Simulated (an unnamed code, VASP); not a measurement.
# One calculation of In4Sb3As, two programs

```xyz
8
Lattice="4.2439 0.0000 0.0000 0.0000 4.2439 0.0000 0.0000 0.0000 12.0035" Properties=species:S:1:pos:R:3 pbc="T T T"
In    2.1219    0.0000   10.5030
In    0.0000    2.1219    1.5004
In    2.1219    0.0000    4.5013
In    0.0000    2.1219    7.5022
Sb    0.0000    0.0000    9.0026
Sb    2.1219    2.1219    0.0000
Sb    0.0000    0.0000    3.0009
As    2.1219    2.1219    6.0017
```

Alike in both runs: task relaxation of cell and atoms; functional PBE; k mesh 4 × 4 × 2; occupations gaussian, width 0.1 eV; no spin polarisation.

|  | VASP | unnamed code |
| --- | --- | --- |
| version | VASP 6.6.1 | unnamed code |
| potentials or method | VASP PAW PBE potentials, release 64 (In_d, Sb, As), cutoff 600 eV | scalar-relativistic, plane waves, PAW |
| valence electrons in the cell | 72 | 112 |

The unnamed code gave:

| Quantity | Value |
| --- | --- |
| relaxed volume (Å³/atom) | 34.72 |
| relaxed length of the cell vector where the two differ most in proportion (Å) | 4.641 |

**Question.** Estimate VASP's values.

**Answer.** Relaxed volume (Å³/atom): 34.94; relaxed length of the cell vector where the two differ most in proportion (Å): 4.663.

VASP's potentials hold 72 valence electrons a cell and the unnamed code's 112, so a difference there can come from the potentials and not from the codes.

Neither program's run includes spin-orbit coupling. Noted on VASP's run: the volume moved by over 15 %.

Time and hardware:

|  | VASP | unnamed code |
| --- | --- | --- |
| wall time | not given | 88 s |
| run on | 1 core | 1 thread |
| processor | Intel Xeon 6975P-C (Granite Rapids) | Arm Neoverse V2 |
| launch command | `mpirun -np 1 vasp_std > vasp.out` | `dft run input.yaml --threads 1 --pin off --max-ram 2560MiB --backend cpu --events-out ev --progress --plain --runs-dir out` |

Each run was timed once on a shared host, so it is rough. The unnamed code's time covers its whole relaxation, of 6 steps. The unnamed code was a development build. These times show the scale of the cost.
